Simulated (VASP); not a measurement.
# Ru (P6_3/mmc) in VASP: a series of runs

The runs below take Ru through single point, with RPBE.

Program: VASP 6.6.1. These are calculated values, not measurements. Logs are shortened: lines on timing, memory, paths and dates and some standing lists are left out, and cuts for length are marked.

### Step 1. The cell of the first run

Symmetry: P6_3/mmc, No. 194, hexagonal system. Conventional cell: a = 2.649 Å, b = 2.649 Å, c = 8.503 Å, α = 90.00°, β = 90.00°, γ = 120.00°. Within 3.5 Å of Ru (site symmetry -3m) lie 12 Ru at 2.62 to 2.65 Å. Within 3.5 Å of Ru (site symmetry -6m2) lie 12 Ru at 2.62 to 2.65 Å.

### Step 2. Single point, RPBE (12.92 Å³/atom)

The input, INCAR:

```
SYSTEM = Ru
PREC = Accurate
ENCUT = 520
EDIFF = 1E-6
ISMEAR = -1
SIGMA = 0.1
LREAL = .False.
LASPH = .True.
NELM = 100
ALGO = Normal
ISIF = 2
LWAVE = .False.
LCHARG = .True.
GGA = RP
LELF = .True.
LVHAR = .True.
NBANDS = 36
```

The input, KPOINTS:

```
regular mesh
0
Gamma
  15 15 4
  0 0 0
```

The input, POSCAR:

```
Ru
1.0
    2.6487701793      0.0000000000      0.0000000000
   -1.3243850897      2.2939022641      0.0000000000
    0.0000000000      0.0000000000      8.5033117572
Ru
4
Direct
    0.0000000000      0.0000000000      1.0000000000
    0.0000000000      0.0000000000      0.5000000000
    0.3333333333      0.6666666667      0.2500000000
    0.6666666667      0.3333333333      0.7500000000
```

Potentials or basis: VASP PAW PBE potentials, release 64 (Ru_pv).

On the command line:

```
cat potpaw_PBE.64/Ru_pv/POTCAR > POTCAR
mpirun -np 1 vasp_std > vasp.out
```

OUTCAR:

```text
SYSTEM = Ru
   PREC = Accurate
   ENCUT = 520
   EDIFF = 1E-6
   ISMEAR = -1
   LREAL = .False.
   LASPH = .True.
   NELM = 100
   ISIF = 2
   GGA = RP

 ion  position               nearest neighbor table
   1  0.000  0.000  0.000-   3 2.62   4 2.62   4 2.62   3 2.62   4 2.62   3 2.62
   2  0.000  0.000  0.500-   3 2.62   4 2.62   4 2.62   3 2.62   4 2.62   3 2.62
   3  0.333  0.667  0.250-   1 2.62   2 2.62   1 2.62   2 2.62   1 2.62   2 2.62
   4  0.667  0.333  0.750-   1 2.62   2 2.62   1 2.62   2 2.62   1 2.62   2 2.62

  LATTYP: Found a hexagonal cell.
 ALAT       =     2.6487701793
 C/A-ratio  =     3.2102867299

  Lattice vectors:

 A1 = (   2.6487701793,   0.0000000000,   0.0000000000)
 A2 = (  -1.3243850897,   2.2939022641,   0.0000000000)
 A3 = (   0.0000000000,   0.0000000000,   8.5033117572)

Analysis of symmetry for initial positions (statically):
=====================================================================
 Subroutine PRICEL returns:
 Original cell was already a primitive cell.

 Routine SETGRP: Setting up the symmetry group for a
 hexagonal supercell.

 Subroutine GETGRP returns: Found 24 space group operations
 (whereof 12 operations were pure point group operations)
 out of a pool of 24 trial point group operations.

The static configuration has the point symmetry D_3d.
 The point group associated with its full space group is D_6h.

Analysis of symmetry for dynamics (positions and initial velocities):
=====================================================================
 Subroutine PRICEL returns:
 Original cell was already a primitive cell.

 Routine SETGRP: Setting up the symmetry group for a
 hexagonal supercell.

 Subroutine GETGRP returns: Found 24 space group operations
 (whereof 12 operations were pure point group operations)
 out of a pool of 24 trial point group operations.

The dynamic configuration has the point symmetry D_3d.
 The point group associated with its full space group is D_6h.

 Subroutine INISYM returns: Found 24 space group operations
 (whereof 12 operations are pure point group operations),
 and found     1 'primitive' translations

----------------------------------------------------------------------------------------

                                     Primitive cell

  volume of cell :      51.6663

  direct lattice vectors                    reciprocal lattice vectors
     2.648770179  0.000000000  0.000000000     0.377533698  0.217969182  0.000000000
    -1.324385090  2.293902264  0.000000000     0.000000000  0.435938364  0.000000000
[... 90 lines left out ...]
   LREAL  =      F    real-space projection
   EDIFFG = 0.1E-04   stopping-criterion for IOM
   NSW    =      0    number of steps for IOM
   IBRION =     -1    ionic relax: 0-MD 1-quasi-New 2-CG
   NFREE  =      0    steps in history (QN), initial steepest desc. (CG)
   ISIF   =      2    stress and relaxation
   ISYM   =      2    0-nonsym 1-usesym 2-fastsym
   POTIM  = 0.5000    time-step for ionic-motion
   TEBEG  =    0.0;   TEEND  =   0.0 temperature during run
   PSTRESS=    0.0 pullay stress
   NELECT =      56.0000    total number of electrons
   NUPDOWN=      -1.0000    fix difference up-down
   EMIN   =  10.00;   EMAX   =-10.00  energy-range for DOS
   EFERMI =   0.00;   METHOD = LEGACY
   ISMEAR =    -1;   SIGMA  =   0.10  broadening in eV -4-tet -1-fermi 0-gaus
   EFERMI_NEDOS =   21; number of points for ismear=-14 and -15
   IALGO  =     38    algorithm
   IMIX   =      4    mixing-type and parameters
     AMIX     =   0.40;   BMIX     =  1.00
     AMIX_MAG =   1.60;   BMIX_MAG =  1.00
  volume/ion in A,a.u.               =      12.92        87.17
  Fermi-wavevector in a.u.,A,eV,Ry     =   1.681648  3.177854 38.476456  2.827940
  Thomas-Fermi vector in A             =   2.765167
   LORBIT       =      0    0 simple, 1 ext, 2 COOP (PROOUT), +10 PAW based schemes
   GGA     = RP    functional components
   LHFCALC =     F    Hartree Fock is set to
   AEXX    =    0.0000 exact exchange contribution
   IVDW    =     0    specifies the selected vdW correction
   LEPSILON=     F    determine dielectric tensor
   LRPA    =     F    only Hartree local field effects (RPA)
 non-spin polarized calculation
  energy-cutoff  :      520.00
  volume of cell :       51.67
 maximum number of plane-waves:      1425
 NGX is ok and might be reduce to    20

 number of electron      56.0000004 magnetization

 Free energy of the ion-electron system (eV)
  ---------------------------------------------------
  ext. energy  EPLUGINS =         0.00000000
  ---------------------------------------------------
  free energy    TOTEN  =       -33.73665241 eV

  energy without entropy =      -33.60897903  energy(sigma->0) =      -33.67281572

 E-fermi :  13.8289     XC(G=0): -14.3591

 val. band max:       13.8265562608   @ k =   0.0667   0.0000   0.2500
 cond. band min:      13.8327179992   @ k =   0.0667   0.0667   0.2500
 fundamental gap:      0.0061617384
 Fermi energy:        13.8289326797

 k-point     1 :       0.0000    0.0000    0.0000
  band No.  band energies     occupation
      1     -29.9636      2.00000
      2     -29.3593      2.00000
      3     -29.2990      2.00000
      4     -28.8756      2.00000
      5     -28.8756      2.00000
      6     -28.7975      2.00000
[... 925 lines left out ...]
     35      20.8619      0.00000
     36      21.3937      0.00000

 [... further k-points ...]

------------------------ aborting loop because EDIFF is reached ----------------------------------------

  FORCE on cell =-STRESS in cart. coord.  units (eV):
  Direction    XX          YY          ZZ          XY          YZ          ZX
  --------------------------------------------------------------------------------------
  -------------------------------------------------------------------------------------
  Total        9.2042048      9.2042048      9.9885673     -0.0000000     -0.0000000      0.0000000
  in kB      285.4233942    285.4233942    309.7465598     -0.0000000     -0.0000000      0.0000000
  external PRESSURE =     293.5311161 kB  Pullay stress =       0.0000000 kB

 VOLUME and BASIS-vectors are now :
 -----------------------------------------------------------------------------
  energy-cutoff  :      520.00
  volume of cell :       51.67
      direct lattice vectors                 reciprocal lattice vectors
     2.648770179  0.000000000  0.000000000     0.377533698  0.217969182  0.000000000
    -1.324385090  2.293902264  0.000000000     0.000000000  0.435938364  0.000000000
     0.000000000  0.000000000  8.503311757     0.000000000  0.000000000  0.117601239

 POSITION                                       TOTAL-FORCE (eV/Angst)
 -----------------------------------------------------------------------------------
      0.00000      0.00000      0.00000         0.000000     -0.000000     -0.000000
      0.00000      0.00000      4.25166         0.000000     -0.000000     -0.000000
     -0.00000      1.52927      2.12583         0.000000     -0.000000      0.000000
      1.32439      0.76463      6.37748        -0.000000      0.000000     -0.000000
 -----------------------------------------------------------------------------------
    total drift:                                0.000000     -0.000000      0.000000

  FREE ENERGIE OF THE ION-ELECTRON SYSTEM (eV)
  ---------------------------------------------------
  free  energy   TOTEN  =       -33.7366524119 eV

  energy  without entropy=      -33.6089790321  energy(sigma->0) =      -33.67281572
```

Run time: 2.7 min. Hardware: 1 thread of Intel Xeon Platinum 8259CL at 2.50GHz (Skylake/Cascade Lake), shared host; peak memory 0.23 GiB.

Results:

| Item | Value |
| --- | --- |
| Free energy | -33.7367 eV |
| Pressure | 29.4 GPa |
| Band gap on the k mesh | zero (bands 28 and 29 overlap by 3.04 eV) |

Levels at points of the mesh, in eV from the Fermi level:
| k point | band 26 | band 27 | band 28 | band 29 | band 30 | band 31 |
| --- | --- | --- | --- | --- | --- | --- |
| (0.00, 0.00, 0.00) | -2.30 | -2.30 | -0.88 | -0.88 | -0.11 | -0.11 |
| (0.00, 0.00, 0.50) | -2.61 | -0.63 | -0.63 | -0.43 | -0.43 | -0.43 |

Caveat: the cell stands under pressure; the PAW data sets were made with another functional, which shifts forces and pressure a little.

### Step 3. Single point, RPBE (13.48 Å³/atom)

This run uses another cell than the first one, of 13.48 Å³/atom.

The input, INCAR:

```
  ALGO = Normal
  EDIFF = 1E-7
  ENCUT = 520
  GGA = RP
  ISIF = 2
  ISMEAR = -1
  LASPH = True
  LCHARG = False
  LREAL = False
  LWAVE = False
  NBANDS = 36
  NELM = 80
  PREC = Accurate
  SIGMA = 0.1
```

The input, KPOINTS:

```
k-points
0
Gamma
  15 15 4
```

The input, POSCAR:

```
Ru
1.0
    2.6866148664      0.0000000000      0.0000000000
   -1.3433074332      2.3266767244      0.0000000000
    0.0000000000      0.0000000000      8.6248040537
Ru
4
Direct
    0.0000000000      0.0000000000      1.0000000000
    0.0000000000      0.0000000000      0.5000000000
    0.3333333333      0.6666666667      0.2500000000
    0.6666666667      0.3333333333      0.7500000000
```

Potentials or basis: VASP PAW PBE potentials, release 64 (Ru_pv).

On the command line:

```
cat potpaw_PBE.64/Ru_pv/POTCAR > POTCAR
mpirun -np 1 vasp_std > vasp.out
```

OUTCAR:

```text
EDIFF = 1E-7
   ENCUT = 520
   GGA = RP
   ISIF = 2
   ISMEAR = -1
   LASPH = True
   LREAL = False
   NELM = 80
   PREC = Accurate

 ion  position               nearest neighbor table
   1  0.000  0.000  0.000-   3 2.66   4 2.66   3 2.66   4 2.66   4 2.66   3 2.66
   2  0.000  0.000  0.500-   3 2.66   4 2.66   3 2.66   4 2.66   4 2.66   3 2.66
   3  0.333  0.667  0.250-   1 2.66   2 2.66   1 2.66   2 2.66   1 2.66   2 2.66
   4  0.667  0.333  0.750-   1 2.66   2 2.66   1 2.66   2 2.66   1 2.66   2 2.66

  LATTYP: Found a hexagonal cell.
 ALAT       =     2.6866148664
 C/A-ratio  =     3.2102867298

  Lattice vectors:

 A1 = (   2.6866148664,   0.0000000000,   0.0000000000)
 A2 = (  -1.3433074332,   2.3266767244,   0.0000000000)
 A3 = (   0.0000000000,   0.0000000000,   8.6248040537)

Analysis of symmetry for initial positions (statically):
=====================================================================
 Subroutine PRICEL returns:
 Original cell was already a primitive cell.

 Routine SETGRP: Setting up the symmetry group for a
 hexagonal supercell.

 Subroutine GETGRP returns: Found 24 space group operations
[... 170 lines left out ...]

 E-fermi :  13.0330     XC(G=0): -14.0900

 val. band max:       13.0326895914   @ k =   0.0667   0.0667   0.2500
 cond. band min:      13.0433533738   @ k =   0.4000   0.0667   0.2500
 fundamental gap:      0.0106637825
 Fermi energy:        13.0329897784

 k-point     1 :       0.0000    0.0000    0.0000
  band No.  band energies     occupation
      1     -30.5877      2.00000
      2     -30.0628      2.00000
      3     -30.0059      2.00000
      4     -29.6428      2.00000
      5     -29.6428      2.00000
      6     -29.5748      2.00000
[... 925 lines left out ...]
     35      19.7327      0.00000
     36      20.2310      0.00000

 [... further k-points ...]

------------------------ aborting loop because EDIFF is reached ----------------------------------------

  FORCE on cell =-STRESS in cart. coord.  units (eV):
  Direction    XX          YY          ZZ          XY          YZ          ZX
  --------------------------------------------------------------------------------------
  -------------------------------------------------------------------------------------
  Total        4.1229108      4.1229108      4.6910041     -0.0000000     -0.0000000     -0.0000000
  in kB      122.5247503    122.5247503    139.4073579     -0.0000000     -0.0000000     -0.0000000
  external PRESSURE =     128.1522862 kB  Pullay stress =       0.0000000 kB

 VOLUME and BASIS-vectors are now :
 -----------------------------------------------------------------------------
  energy-cutoff  :      520.00
  volume of cell :       53.91
      direct lattice vectors                 reciprocal lattice vectors
     2.686614866  0.000000000  0.000000000     0.372215613  0.214898785  0.000000000
    -1.343307433  2.326676724  0.000000000     0.000000000  0.429797569  0.000000000
     0.000000000  0.000000000  8.624804054     0.000000000  0.000000000  0.115944663

 POSITION                                       TOTAL-FORCE (eV/Angst)
 -----------------------------------------------------------------------------------
      0.00000      0.00000      0.00000         0.000000      0.000000      0.000000
      0.00000      0.00000      4.31240         0.000000      0.000000      0.000000
     -0.00000      1.55112      2.15620         0.000000      0.000000      0.000000
      1.34331      0.77556      6.46860        -0.000000      0.000000     -0.000000
 -----------------------------------------------------------------------------------
    total drift:                                0.000000     -0.000000      0.000000

  FREE ENERGIE OF THE ION-ELECTRON SYSTEM (eV)
  ---------------------------------------------------
  free  energy   TOTEN  =       -34.0296520460 eV

  energy  without entropy=      -33.8931831166  energy(sigma->0) =      -33.96141758
```

stdout:

```text
POSCAR found type information on POSCAR Ru
 POSCAR found :  1 types and       4 ions
 scaLAPACK will be used
 -----------------------------------------------------------------------------
|                                                                             |
|                                                                             |
|     You enforced a specific xc type in the INCAR file but a different       |
|     I HOPE YOU KNOW WHAT YOU ARE DOING!                                     |
|                                                                             |
 -----------------------------------------------------------------------------

 LDA part: xc-table for (Slater+PW92), standard interpolation
 POSCAR, INCAR and KPOINTS ok, starting setup
 FFT: planning ... GRIDC
 FFT: planning ... GRID_SOFT
 FFT: planning ... GRID
 WAVECAR not read
 entering main loop
```

Run time: 2.1 min. Hardware: 1 thread of Intel Xeon Platinum 8259CL at 2.50GHz (Skylake/Cascade Lake), shared host; peak memory 0.24 GiB.

Results:

| Property | Result |
| --- | --- |
| Free energy | -34.0297 eV |
| Pressure | 12.8 GPa |
| Band gap on the k mesh | zero (bands 28 and 29 overlap by 2.83 eV) |

Stress tensor (GPa, compression positive):
```
12.25  0.00  0.00
 0.00 12.25  0.00
 0.00  0.00 13.94
```

Caveat: the cell stands under pressure; the PAW data sets were made with another functional, which shifts forces and pressure a little.
